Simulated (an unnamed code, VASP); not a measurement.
**Fe in VASP and in the unnamed code**

```
Fe
1.0
     2.93831    1.69643    5.01100
    -2.93831    1.69643    5.01100
     0.00000   -3.39287    5.01100
Fe
12
Direct
  0.01019 0.65361 0.01019
  0.01019 0.01019 0.65361
  0.65361 0.01019 0.01019
  0.98981 0.34639 0.98981
  0.34639 0.98981 0.98981
  0.98981 0.98981 0.34639
  0.22118 0.63060 0.22118
  0.22118 0.22118 0.63060
  0.63060 0.22118 0.22118
  0.77882 0.36940 0.77882
  0.36940 0.77882 0.77882
  0.77882 0.77882 0.36940
```

Alike in both runs: task single point; functional PBE; k mesh 6 × 6 × 6; occupations gaussian, width 0.1 eV; collinear spin.

|  | VASP | unnamed code |
| --- | --- | --- |
| version | VASP 6.6.1 | unnamed code |
| potentials or method | VASP PAW PBE potentials, release 64 (Fe) | scalar-relativistic, plane waves, PAW |
| plane-wave cutoff (eV) | 520 | 420 |
| valence electrons in the cell | 96 | 192 |

The unnamed code gave:

```
gap on the k mesh at the Fermi level (eV)                     : none
rms of the force components (eV/Å)                            : 2.493
net moment per atom (μB)                                      : 0.00
size of the moment on the site where the two differ most (μB) : 0.00
```

**Question.** What did VASP give for the same quantities?

**Answer.** gap on the k mesh at the Fermi level (eV): none; rms of the force components (eV/Å): 2.494; net moment per atom (μB): 0.08; size of the moment on the site where the two differ most (μB): 0.16.

Site moments also hang on the region over which each program counts them. Atom by atom the forces differ by 0.035 eV/Å (rms over components). A gap of «none» marks a metal or a gap that the smearing closes. VASP's potentials hold 96 valence electrons a cell and the unnamed code's 192, so a difference there can come from the potentials and not from the codes. The unnamed code's warnings: seeded moment not kept.
